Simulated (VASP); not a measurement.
Write the native input for VASP 6.6.1 that does the following.

* Task: single point
* Functional: PBE
* Potentials or basis: VASP PAW PBE potentials, release 64 (Zr_sv, S)
* Cutoff: 500 eV
* k mesh: 4 × 4 × 2, shifted
* Occupations: gaussian, width 0.01 eV
* Spin: no spin polarisation
* Dipole correction: no
* Further INCAR settings: ALGO = Normal; EDIFF = 1e-06; NBANDS = 19; ISYM = 0

The structure of ZrS2 lies in POSCAR:

```
ZrS2
1.0
    3.6700969753      0.0170094982      0.0049863129
   -1.8203178251      3.1869019669     -0.0049863129
    0.0081602760     -0.0047113375      6.5996600844
Zr S
1 2
Direct
    0.0000000000      0.0000000000      0.0000000000
    0.6669802903      0.3330197097      0.7800936759
    0.3330197097      0.6669802903      0.2199063241
```

One way to write it, as run:

INCAR

```
SYSTEM = ZrS2
  ALGO = Normal
  EDIFF = 1E-6
  ENCUT = 500
  GGA = PE
  GGA_COMPAT = .FALSE.
  ISIF = 2
  ISMEAR = 0
  ISYM = 0
  LASPH = .TRUE.
  LCHARG = .FALSE.
  LREAL = .FALSE.
  LWAVE = .FALSE.
  NBANDS = 19
  NELM = 120
  PREC = Accurate
  SIGMA = 0.01
```

KPOINTS

```
Automatic mesh
0
Gamma
  4 4 2
  0.5 0.5 0.5
```

Potentials or basis: VASP PAW PBE potentials, release 64 (Zr_sv, S).

Run with:

```console
$ cat potpaw_PBE.64/Zr_sv/POTCAR potpaw_PBE.64/S/POTCAR > POTCAR
$ mpirun -np 1 vasp_std > vasp.out
```

It gave:

```yaml
Pressure: 0.0 GPa
Largest_force: 0.009 eV/Å
Band_gap_on_the_k_mesh: 1.61 eV (least direct gap 2.04 eV)
```

Caveat: a shifted mesh leaves out Γ, where band edges can lie; this functional lacks dispersion, which binds the layers, so the pressure and a relaxed spacing across them are unreliable.

It took 42 s on 1 thread of Intel Xeon 8259CL, with other jobs on the host, peak memory 0.18 GiB.
